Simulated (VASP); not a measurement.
Input of a VASP 6.6.1 run:

The input POSCAR:

```
Cr
1.0
    0.0000000000      1.8167431579      1.8167431579
    1.8167431579      0.0000000000      1.8167431579
    1.8167431579      1.8167431579      0.0000000000
Cr
1
Direct
    0.0000000000      0.0000000000      0.0000000000
```

The input INCAR.step1:

```
PREC = Accurate
ENCUT = 600
ISMEAR = -1
SIGMA = 0.1
LREAL = False
LASPH = True
NELM = 60
GGA = PE
ALGO = Normal
EDIFF = 1E-4
LWAVE = True
LCHARG = False
```

Contents of INCAR.step2:

```
PREC = Accurate
ENCUT = 600
EDIFF = 1E-6
ISMEAR = -1
SIGMA = 0.1
LREAL = False
LASPH = True
NELM = 60
ALGO = Normal
ISIF = 3
LWAVE = False
LCHARG = False
METAGGA = R2SCAN
LMIXTAU = True
IBRION = 2
NSW = 80
EDIFFG = -0.01
ISTART = 1
```

File KPOINTS:

```
Automatic mesh
0
Gamma
  15 15 15
```

Potentials or basis: VASP PAW PBE potentials, release 64 (Cr_pv).

Run with:

```bash
$ cat potpaw_PBE.64/Cr_pv/POTCAR > POTCAR
$ cp INCAR.step1 INCAR
$ mpirun -np 1 vasp_std > vasp.out
$ cp INCAR.step2 INCAR
$ mpirun -np 1 vasp_std > vasp.out
```

**Question.** Estimate the relaxed cell.

**Answer.** a = 2.547 Å, b = 2.547 Å, c = 2.547 Å, α = 60.00°, β = 60.00°, γ = 60.00°.

**Question.** Predict the band gap on the k mesh.

**Answer.** Zero (band 6 reaches 13.31 eV, above the bottom of band 7 at 10.04 eV).

**Question.** Predict the space group after relaxing (to 0.05 Å).

**Answer.** Fm-3m (No. 225).

**Question.** Predict the relaxed volume.

**Answer.** 11.68 Å³/atom.

Final structure:
```cif
data_structure
_symmetry_space_group_name_H-M 'P 1'
_symmetry_Int_Tables_number 1
_cell_length_a 2.5467
_cell_length_b 2.5467
_cell_length_c 2.5467
_cell_angle_alpha 60.000
_cell_angle_beta 60.000
_cell_angle_gamma 60.000
_cell_volume 11.68
loop_
_atom_site_label
_atom_site_type_symbol
_atom_site_fract_x
_atom_site_fract_y
_atom_site_fract_z
_atom_site_occupancy
Cr1 Cr 0.00000 0.00000 0.00000 1
```

Caveat: the PAW data sets were made with another functional, which shifts forces and pressure a little; the run has no spin polarisation. Spin polarisation is off, so any magnetic state and its effect on volume and gap are missing.

Timing: the r2SCAN cell relaxation behind this took 4.2 min on one MPI rank of Intel Xeon 8259CL. The host was shared, so the time is rough.
